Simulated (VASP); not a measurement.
Set up this calculation in VASP 6.6.1, as the native input.

| Property | Result |
| --- | --- |
| Task | electric field gradients |
| Functional | PBE |
| Potentials or basis | VASP PAW PBE potentials, release 64 (Pr) |
| Cutoff | 520 eV |
| k mesh | 12 × 12 × 12 |
| Occupations | fermi-dirac, width 0.03 eV |
| Spin | collinear spin, ferromagnetic start |
| Starting moments | [2.0] μB |
| Dipole correction | no |
| Further INCAR settings | ALGO = Normal; EDIFF = 1e-08; NBANDS = 16 |

The structure of Pr lies in POSCAR:

```
Pr
1.0
   -1.9882137820      1.9882137820      1.9882137820
    1.9882137820     -1.9882137820      1.9882137820
    1.9882137820      1.9882137820     -1.9882137820
Pr
1
Direct
    0.0000000000      0.0000000000      0.0000000000
```

This isn't the form of Pr at room conditions, which is double hcp.

These files were run (other wordings do the same):

INCAR

```
SYSTEM = Pr
ALGO = Normal
EDIFF = 1E-8
ENCUT = 520
GGA = PE
ISIF = 2
ISMEAR = -1
ISPIN = 2
LASPH = .TRUE.
LCHARG = .FALSE.
LEFG = .TRUE.
LMAXMIX = 6
LORBIT = 11
LREAL = .FALSE.
LWAVE = .FALSE.
MAGMOM = 2
NBANDS = 16
NELM = 150
PREC = Accurate
SIGMA = 0.03
```

KPOINTS

```
k-points
0
G
  12 12 12
  0 0 0
```

Potentials or basis: VASP PAW PBE potentials, release 64 (Pr).

Launch:

```console
$ cat potpaw_PBE.64/Pr/POTCAR > POTCAR
$ mpirun -np 1 vasp_std > vasp.out
```

Results of the run:

```
Pressure                                              : -1.6 GPa
Net moment                                            : 2.95 μB per cell
Site moments                                          : Pr +2.27 μB
Largest electric field gradient by atom               : zero within the noise of the run
Valence electrons inside the program's atomic spheres : Pr 10.05
```

Caveat: the magnetic or orbital state may not be the lowest.

Run time: 4.2 min on 1 thread of AMD EPYC 7R43 64-Core Processor (Zen 3), on a shared host, peak memory 0.21 GiB.
